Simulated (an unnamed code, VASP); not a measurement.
Two plane-wave programs on KF

```xyz
4
Lattice="4.4847 0.0000 0.0000 -2.2424 3.8839 0.0000 0.0000 0.0000 5.2717" Properties=species:S:1:pos:R:3 pbc="T T T"
K     0.0000    2.5893    1.3179
K     2.2424    1.2946    3.9538
F     2.2424    1.2946    1.3179
F     0.0000    2.5893    3.9538
```

Alike in both runs: task single point; functional r2SCAN; k mesh 6 × 6 × 4; no spin polarisation.

|  | VASP | unnamed code |
| --- | --- | --- |
| version | VASP 6.6.1 | unnamed code |
| potentials or method | VASP PAW PBE potentials, release 64 (K_sv, F) | plane waves, PAW |
| plane-wave cutoff (eV) | 520 | 500 |
| occupations | gaussian, width 0.01 eV | fixed |
| valence electrons in the cell | 32 | 32 |

The unnamed code gave:

- gap on the k mesh at the Fermi level (eV): 5.96
- pressure (GPa): 0.0

Task: What did VASP give for the same quantities?

Result: gap on the k mesh at the Fermi level (eV): 5.95; pressure (GPa): 0.0.

VASP's potentials were made for PBE, not for r2SCAN.

Cost of the runs:

- unnamed code: 3.9 s of wall time on 2 threads of an Arm Neoverse V1, started by `dft run input.yaml --threads 2 --pin off --max-ram 2764MiB --backend cpu --events-out ev --progress --plain --runs-dir out`.

Each run was timed once on a host shared with other jobs, which can slow it. A run may also have computed things that aren't shown. The unnamed code was a development build. These times show the scale of the cost.
